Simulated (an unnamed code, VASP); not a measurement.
## In2P: VASP beside the unnamed code

INCAR

```
SYSTEM = In2P
PREC = Accurate ; ENCUT = 600
EDIFF = 1E-6 ; ISMEAR = 0
SIGMA = 0.1 ; LREAL = .False.
LASPH = .True. ; NELM = 100
ALGO = Normal ; ISIF = 3
LWAVE = .False. ; LCHARG = .False.
GGA = PE ; IBRION = 2
NSW = 90 ; EDIFFG = -0.04
```

Contents of KPOINTS:

```
regular mesh
0
Gamma
  6 6 6
  0 0 0
```

The input POSCAR:

```
In2P
1.0
   -3.2638425600      3.2638425600      2.2600167300
    3.2638425600     -3.2638425600      2.2600167300
    3.2638425600      3.2638425600     -2.2600167300
In P
4 2
Direct
    0.3750000000      0.6250000000      0.7500000000
    0.3750000000      0.1250000000      0.7500000000
    0.3750000000      0.6250000000      0.2500000000
    0.8750000000      0.6250000000      0.2500000000
    0.0000000000      0.0000000000      0.0000000000
    0.7500000000      0.2500000000      0.5000000000
```

Input for the unnamed code:

```yaml
crystal:
  lattice:
    - [-3.26384256, 3.26384256, 2.26001673]
    - [3.26384256, -3.26384256, 2.26001673]
    - [3.26384256, 3.26384256, -2.26001673]
  atoms:
    - { symbol: In, position: [0.375, 0.625, 0.75] }
    - { symbol: In, position: [0.375, 0.125, 0.75] }
    - { symbol: In, position: [0.375, 0.625, 0.25] }
    - { symbol: In, position: [0.875, 0.625, 0.25] }
    - { symbol: P, position: [0.0, 0.0, 0.0] }
    - { symbol: P, position: [0.75, 0.25, 0.5] }
basis:
  ecutwfc: 420
kpoints:
  mp_grid: { grid: [6, 6, 6] }
hamiltonian:
  xc: pbe
scf:
  occupations: { method: gaussian, width: 0.1 }
  lower_state_search: "off"
output:
  forces: true
  stress: true
  eigenvalues: true
relax:
  adjacent_minimum: "off"
  f_tol: 0.04
  max_steps: 70
  cell: { stress_tol: 0.4 }
```

Alike in both runs: task relaxation of cell and atoms; functional PBE; k mesh 6 × 6 × 6; occupations gaussian, width 0.1 eV; no spin polarisation.

|  | VASP | unnamed code |
| --- | --- | --- |
| version | VASP 6.6.1 | unnamed code |
| potentials or method | VASP PAW PBE potentials, release 64 (In_d, P) | scalar-relativistic, plane waves, PAW |
| plane-wave cutoff (eV) | 600 | 420 |
| valence electrons in the cell | 62 | 62 |

VASP gave:

- gap on the k mesh at the Fermi level, each at its own relaxed structure (eV): none
- relaxed volume (Å³/atom): 25.73
- relaxed length of the cell vector where the two differ most in proportion (Å): 6.339

Question: What did the unnamed code give for the same quantities?

Answer: gap on the k mesh at the Fermi level, each at its own relaxed structure (eV): none; relaxed volume (Å³/atom): 25.79; relaxed length of the cell vector where the two differ most in proportion (Å): 6.354.

A gap of «none» marks a metal or a gap that the smearing closes.

Noted on VASP's run: the volume moved by over 15 %.

How long it took:

- unnamed code: 69 s of wall time on 1 thread of an Intel Xeon Platinum 8488C (Sapphire Rapids), started by `dft run input.yaml --threads 1 --pin off --max-ram 2560MiB --backend cpu --events-out ev --progress --plain --runs-dir out`.

Each run was timed once on a shared host, so it is rough. The unnamed code's time covers its whole relaxation, of 12 steps. The unnamed code was a development build. These times show the scale of the cost.
